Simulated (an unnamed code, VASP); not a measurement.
## One calculation of ZrBF, two programs

```
Zr B F
1.0
     3.38908    0.00000    0.00000
     0.00000    3.38908    0.00000
     0.00000    0.00000    6.33121
Zr B F
2 2 2
Direct
  0.00000 0.50000 0.26264
  0.50000 0.00000 0.73736
  0.00000 0.50000 0.62950
  0.50000 0.00000 0.37050
  0.00000 0.00000 0.00000
  0.50000 0.50000 0.00000
```

Change from the starting cell: species swapped into the BaMnGe type (P4/nmm, No. 129).

Alike in both runs: functional PBE; k mesh 12 × 12 × 6; occupations gaussian, width 0.1 eV; no spin polarisation.

The unnamed code relaxed the structure, and its values are those at the end. VASP's run is a single point on that final structure, the one shown.

```csv
,VASP,unnamed code
version,VASP 6.6.1,unnamed code
potentials or method,"VASP PAW PBE potentials, release 64 (Zr_sv, B, F)","scalar-relativistic, plane waves, PAW"
plane-wave cutoff (eV),520,420
valence electrons in the cell,44,44
```

```tsv
	VASP	unnamed code	unnamed code less VASP
gap on the k mesh at the Fermi level (eV)	none	none	-
pressure (GPa)	0.1	0.0	-0.06
rms of the force components (eV/Å)	0.005	0.001	-0.0046
```

A gap of «none» marks a metal or a gap that the smearing closes.

How long it took:

|  | unnamed code | VASP |
| --- | --- | --- |
| wall time | 77 s | not given |
| run on | 1 thread | 1 core |
| processor | Arm Neoverse V2 | AMD EPYC 9R45 (Zen 5) |
| launch command | `dft run input.yaml --threads 1 --pin off --max-ram 2048MiB --backend cpu --events-out ev --progress --plain --runs-dir out` | `mpirun -np 1 vasp_std > vasp.out` |

Each run was timed once on a host shared with other jobs, which can slow it. The unnamed code's time covers its whole relaxation, of 6 steps. The unnamed code was a development build. These times show the scale of the cost.
